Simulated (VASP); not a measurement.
Input of a VASP 6.6.1 run:

INCAR

```
SYSTEM = Al
PREC = Accurate ; ENCUT = 500
EDIFF = 1E-6 ; ISMEAR = -1
SIGMA = 0.1 ; LREAL = .FALSE.
LASPH = .TRUE. ; NELM = 120
ALGO = Normal ; ISIF = 2
LWAVE = .FALSE. ; LCHARG = .TRUE.
GGA = PE ; LELF = .TRUE.
LVHAR = .TRUE. ; NBANDS = 38
GGA_COMPAT = .FALSE.
```

Contents of KPOINTS:

```
regular mesh
0
G
  2 2 3
  0 0 0
```

File POSCAR:

```
Al
1.0
    8.0800000000      0.0000000000      0.0000000000
    0.0000000000      8.0800000000      0.0000000000
    0.0000000000      0.0000000000      4.0400000000
Al
16
Direct
    0.9941352995      0.0010876507      0.0282158166
    0.0041235081      0.2399128310      0.5027842825
    0.2443511296      0.0035512861      0.4783576005
    0.2509434688      0.2542122407      0.0268733577
    0.0015139367      0.5063087631      0.9801110829
    0.0162652054      0.7378232989      0.5196531055
    0.2465877977      0.4957090870      0.4928629348
    0.2439812138      0.7553155524      0.0011864691
    0.5103972749      0.9884788602      0.0028166227
    0.4923046929      0.2583303092      0.4705880385
    0.7464827278      0.0040201778      0.4802459125
    0.7566078600      0.2537804839      0.0182063084
    0.5064095287      0.4949532084      0.9907065584
    0.4975521625      0.7581176432      0.5158308252
    0.7436941999      0.4977925319      0.4907061445
    0.7446499937      0.7506060756      0.0008549403
```

Potentials or basis: VASP PAW PBE potentials, release 64 (Al).

Command:

```console
$ cat potpaw_PBE.64/Al/POTCAR > POTCAR
$ mpirun -np 1 vasp_std > vasp.out
```

(1) What does it give for the band gap on the k mesh?

(2) What does it give for the pressure?

(3) Estimate the largest force.

Answers

(1) zero (bands 24 and 25 overlap by 0.43 eV).

(2) 1.6 GPa.

(3) 0.971 eV/Å.

Caveat: the k points lie up to 0.52 Å⁻¹ apart.

Run time: the PBE single point behind this (16 atoms in its input) took 72 s on one MPI rank of Intel Xeon 8481C. The host was shared, so the time is rough.
